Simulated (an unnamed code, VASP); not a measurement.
CdTe: VASP beside the unnamed code

File POSCAR:

```
CdTe
1.0
    0.0000000000      3.2050000000      3.2050000000
    3.2050000000      0.0000000000      3.2050000000
    3.2050000000      3.2050000000      0.0000000000
Cd Te
1 1
Direct
    0.0000000000      0.0000000000      0.0000000000
    0.7500000000      0.7500000000      0.7500000000
```

INCAR.step1

```
SYSTEM = CdTe
PREC = Accurate
ENCUT = 400
EDIFF = 1E-5
ISMEAR = 0
SIGMA = 0.01
LREAL = .False.
LASPH = .True.
NELM = 120
ALGO = Normal
ISIF = 2
LWAVE = .True.
GGA = PE
NBANDS = 16
GGA_COMPAT = .False.
```

File INCAR.step2:

```
SYSTEM = CdTe
PREC = Accurate
ENCUT = 400
EDIFF = 1E-6
ISMEAR = 0
SIGMA = 0.01
LREAL = .False.
LASPH = .True.
NELM = 120
ALGO = Normal
ISIF = 2
LWAVE = .False.
LCHARG = .True.
GGA = PE
LHFCALC = .True.
AEXX = 0.25
PRECFOCK = Normal
LELF = .True.
LVHAR = .True.
ISTART = 1
NBANDS = 16
GGA_COMPAT = .False.
```

The input KPOINTS:

```
regular mesh
0
Gamma
  2 2 2
  0 0 0
```

Input for the unnamed code:

```yaml
crystal:
  lattice:
    bravais: fcc
    a: 6.41
  space_group: 216
  atoms:
    - { symbol: Cd, position: [0.0, 0.0, 0.0] }
    - { symbol: Te, position: [0.25, 0.25, 0.75] }
  reduce_to_primitive: true
kpoints:
  mp_grid:
    grid: [2, 2, 2]
hamiltonian:
  xc:
    exchange: pbe
    correlation: pbe
    exx:
      coeff: 0.25
scf:
  max_iter: 60
  n_extra_bands: 6
  self_checks: high
  occupations:
    method: fixed
output:
  eigenvalues: true
```

Alike in both runs: task single point; functional PBE-based global hybrid with a share of 0.25 of exact exchange; k mesh 2 × 2 × 2; no spin polarisation.

|  | VASP | unnamed code |
| --- | --- | --- |
| version | VASP 6.6.1 | unnamed code |
| potentials or method | VASP PAW PBE potentials, release 64 (Cd, Te), cutoff 400 eV | plane waves, PAW |
| occupations | gaussian, width 0.01 eV | fixed |
| valence electrons in the cell | 18 | 36 |

|  | VASP | unnamed code | unnamed code less VASP |
| --- | --- | --- | --- |
| gap on the k mesh at the Fermi level (eV) | 2.66 | 2.64 | -0.025 |

VASP's potentials were made for PBE, not for PBE-based global hybrid. VASP's potentials hold 18 valence electrons a cell and the unnamed code's 36, so a difference there can come from the potentials and not from the codes.

The k mesh is coarse, so the values compare programs but aren't converged. Spin-orbit coupling is off throughout.
